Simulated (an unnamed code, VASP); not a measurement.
# TiCo3 in VASP and in the unnamed code

File INCAR:

```
SYSTEM = TiCo3
PREC = Accurate ; ENCUT = 600
EDIFF = 1E-7 ; ISMEAR = 0
SIGMA = 0.1 ; LREAL = .False.
LASPH = .True. ; NELM = 150
ALGO = Normal ; ISIF = 3
LWAVE = .False. ; LCHARG = .False.
ISPIN = 2 ; MAGMOM = -0.36 1.15 1.15 1.15
LORBIT = 11 ; LMAXMIX = 4
GGA = PS ; IBRION = 2
NSW = 100 ; EDIFFG = -0.01
```

The input KPOINTS:

```
regular mesh
0
Gamma
  12 12 12
  0 0 0
```

The input POSCAR:

```
TiCo3
1.0
    3.5710000000      0.0000000000      0.0000000000
    0.0000000000      3.5710000000      0.0000000000
    0.0000000000      0.0000000000      3.5710000000
Ti Co
1 3
Direct
    0.0000000000      0.0000000000      0.0000000000
    0.0000000000      0.5000000000      0.5000000000
    0.5000000000      0.0000000000      0.5000000000
    0.5000000000      0.5000000000      0.0000000000
```

Input for the unnamed code:

```yaml
crystal:
  lattice:
    - [3.571, 0.0, 0.0]
    - [0.0, 3.571, 0.0]
    - [0.0, 0.0, 3.571]
  atoms:
    - { symbol: Ti, position: [0.0, 0.0, 0.0], spin: -0.36 }
    - { symbol: Co, position: [0.0, 0.5, 0.5], spin: 1.15 }
    - { symbol: Co, position: [0.5, 0.0, 0.5], spin: 1.15 }
    - { symbol: Co, position: [0.5, 0.5, 0.0], spin: 1.15 }
basis:
  ecutwfc: 420
kpoints:
  mp_grid: { grid: [12, 12, 12] }
hamiltonian:
  xc: pbesol
scf:
  occupations: { method: gaussian, width: 0.1 }
output:
  forces: true
  stress: true
  eigenvalues: true
  populations: true
magnetization:
  spin_polarized: true
relax:
  adjacent_minimum: "off"
  f_tol: 0.005
  max_steps: 80
  cell: { stress_tol: 0.05 }
```

Alike in both runs: task relaxation of cell and atoms; functional PBEsol; k mesh 12 × 12 × 12; occupations gaussian, width 0.1 eV; collinear spin.

|  | VASP | unnamed code |
| --- | --- | --- |
| version | VASP 6.6.1 | unnamed code |
| potentials or method | VASP PAW PBE potentials, release 64 (Ti_sv, Co) | scalar-relativistic, plane waves, PAW |
| plane-wave cutoff (eV) | 600 | 420 |
| valence electrons in the cell | 39 | 63 |

```csv
,VASP,unnamed code,unnamed code less VASP
"gap on the k mesh at the Fermi level, each at its own relaxed structure (eV)",none,none,-
net moment per atom (μB),0.17,0.17,+0.007
size of the moment on the site where the two differ most (μB),0.25,0.27,+0.017
relaxed volume (Å³/atom),10.95,10.98,+0.034
relaxed length of the cell vector where the two differ most in proportion (Å),3.525,3.528,+0.0036
```

VASP's potentials were made for PBE, not for PBEsol. Site moments also hang on the region over which each program counts them. A gap of «none» marks a metal or a gap that the smearing closes. VASP's potentials hold 39 valence electrons a cell and the unnamed code's 63, so a difference there can come from the potentials and not from the codes.

Cost of the runs:

- unnamed code: 263 s of wall time on 4 threads of an Intel Xeon at 2.5 GHz (Skylake/Cascade Lake), started by `dft run input.yaml --threads 4 --pin off --max-ram 9216MiB --backend cpu --events-out ev --progress --plain --runs-dir out`.

Each run was timed once on a shared host, so it is rough. The unnamed code's time covers its whole relaxation, of 6 steps. The unnamed code was a development build. These times show the scale of the cost.
